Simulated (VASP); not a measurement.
A run of VASP 6.6.1:

The input INCAR:

```
ALGO = Normal
EDIFF = 1E-8
ENCUT = 600
IBRION = 6
ISIF = 3
ISMEAR = 0
LASPH = True
LCHARG = False
LREAL = False
LWAVE = False
NELM = 60
NFREE = 2
NSW = 1
POTIM = 0.015
PREC = Accurate
SIGMA = 0.01
```

KPOINTS

```
k-points
0
Gamma
  8 8 8
```

Contents of POSCAR:

```
BP
1.0
    0.0000000000      2.2453815682      2.2453815682
    2.2453815682      0.0000000000      2.2453815682
    2.2453815682      2.2453815682      0.0000000000
B P
1 1
Direct
    0.0000000000      0.0000000000      0.0000000000
    0.7500000000      0.7500000000      0.7500000000
```

Potentials or basis: VASP PAW LDA potentials, release 64 (B, P).

The run is started by

```bash
$ cat potpaw_LDA.64/B/POTCAR potpaw_LDA.64/P/POTCAR > POTCAR
$ mpirun -np 1 vasp_std > vasp.out
```

Hardware: 1 thread of Intel(R) Xeon(R) 6975P-C (Granite Rapids), with other jobs on the host.

Question: Estimate the wall time of this run.

Answer: It took 2.8 min on 1 thread of Intel(R) Xeon(R) 6975P-C (Granite Rapids), on a shared host, peak memory 0.2 GiB. Counts: scf iterations 149, k points 29.
